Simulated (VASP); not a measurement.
# KNbO2: single point with PBE

KNbO2:

```
CELL_PARAMETERS angstrom
3.51508 0.00000 0.00000
-1.75754 3.04415 0.00000
0.00000 0.00000 6.91849
ATOMIC_POSITIONS crystal
K 0.66667 0.33333 0.85929
Nb 0.66667 0.33333 0.23904
O 0.33333 0.66667 0.91870
O 0.00000 0.00000 0.62061
```

The cell was built from a structure type or drawn by symmetry, and may not be a known phase.

```json
{"Program": "VASP 6.6.1", "Task": "single point", "Functional": "PBE", "Potentials or basis": "VASP PAW PBE potentials, release 64 (K_sv, Nb_sv, O)", "Cutoff": "520 eV", "k mesh": "6 × 6 × 4", "Occupations": "gaussian, width 0.1 eV", "Spin": "collinear spin, ferrimagnetic start", "Starting moments": "[0.04, -0.86, 0.42, 1.11] μB"}
```

| Property | Result |
| --- | --- |
| Pressure | 1.0 GPa |
| Largest force | 6.018 eV/Å |
| Net moment | -0.08 μB per cell |
| Site moments | K +0.00; Nb -0.08; O +0.02, -0.00 μB |
| Valence electrons inside the program's atomic spheres | K 7.83; Nb 10.26; O 4.89, 4.71 |

Forces on the atoms (eV/Å):
```
K    0.000  0.000 -4.720
Nb   0.000  0.000  1.767
O    0.000  0.000  6.018
O    0.000  0.000 -3.064
```

Stress tensor (GPa, compression positive):
```
  9.19   0.00   0.00
  0.00   9.19   0.00
  0.00   0.00 -15.35
```

Levels at points of the mesh, in eV from the Fermi level:
Spin up:
```tsv
k point	band 15	band 16	band 17	band 18	band 19	band 20
(0.00, 0.00, 0.00)	-1.03	0.12	0.12	0.13	0.13	1.03
(0.50, 0.00, 0.00)	-0.63	-0.52	-0.08	0.50	1.00	1.20
(0.00, 0.00, 0.50)	-0.75	-0.15	-0.15	0.35	0.35	1.05
(0.50, 0.00, 0.50)	-0.49	-0.46	-0.24	0.65	0.96	1.05
```
Spin down:
| k point | band 15 | band 16 | band 17 | band 18 | band 19 | band 20 |
| --- | --- | --- | --- | --- | --- | --- |
| (0.00, 0.00, 0.00) | -1.00 | 0.06 | 0.06 | 0.10 | 0.10 | 0.96 |
| (0.50, 0.00, 0.00) | -0.64 | -0.53 | -0.08 | 0.47 | 0.94 | 1.16 |
| (0.00, 0.00, 0.50) | -0.76 | -0.19 | -0.19 | 0.31 | 0.31 | 0.98 |
| (0.50, 0.00, 0.50) | -0.48 | -0.45 | -0.26 | 0.62 | 0.90 | 1.01 |

It took 5.7 min on 1 thread of AMD EPYC 7R13, on a shared host, peak memory 0.25 GiB.

Caveat: forces of over 1 eV/Å act on the atoms, so gaps and moduli don't describe the material at rest.
